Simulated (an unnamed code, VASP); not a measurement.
Al3Si2I: VASP beside the unnamed code

```xyz
6
Lattice="4.3023 0.0104 -0.0031 -0.0100 4.3364 0.0018 -2.0933 -2.1331 7.5404" Properties=species:S:1:pos:R:3 pbc="T T T"
Al    0.5185    1.7409    6.1197
Al    2.5219   -0.2937    6.1294
Al    0.4203    0.0363    2.3652
Si   -1.5883    1.9052    7.4798
Si    0.3245   -0.4687    4.7669
I     2.5684    1.8548    2.3538
```

Change from the starting cell: species swapped into the Ag3AuS2 type (P1, No. 1).

Alike in both runs: functional PBE; k mesh 8 × 8 × 4; occupations gaussian, width 0.1 eV; no spin polarisation.

The unnamed code relaxed the structure, and its values are those at the end. VASP's run is a single point on that final structure, the one shown.

|  | VASP | unnamed code |
| --- | --- | --- |
| version | VASP 6.6.1 | unnamed code |
| potentials or method | VASP PAW PBE potentials, release 64 (Al, Si, I) | scalar-relativistic, plane waves, PAW |
| plane-wave cutoff (eV) | 520 | 420 |
| valence electrons in the cell | 24 | 34 |

```csv
,VASP,unnamed code,unnamed code less VASP
gap on the k mesh at the Fermi level (eV),none,none,-
pressure (GPa),0.0,0.0,+0.04
rms of the force components (eV/Å),0.003,0.003,-0.0002
```

A gap of «none» marks a metal or a gap that the smearing closes. VASP's potentials hold 24 valence electrons a cell and the unnamed code's 34, so a difference there can come from the potentials and not from the codes.

Spin-orbit coupling is off throughout.

Time and hardware:

|  | VASP | unnamed code |
| --- | --- | --- |
| wall time | not given | 176 s |
| run on | 1 core | 1 thread |
| processor | virtual AMD Turin | Arm Neoverse V2 |
| launch command | `mpirun -np 1 vasp_std > vasp.out` | `dft run input.yaml --threads 1 --pin off --max-ram 2560MiB --backend cpu --events-out ev --progress --plain --runs-dir out` |

Each run was timed once on a shared host, so it is rough. The unnamed code's time covers its whole relaxation, of 5 steps. The unnamed code was a development build.
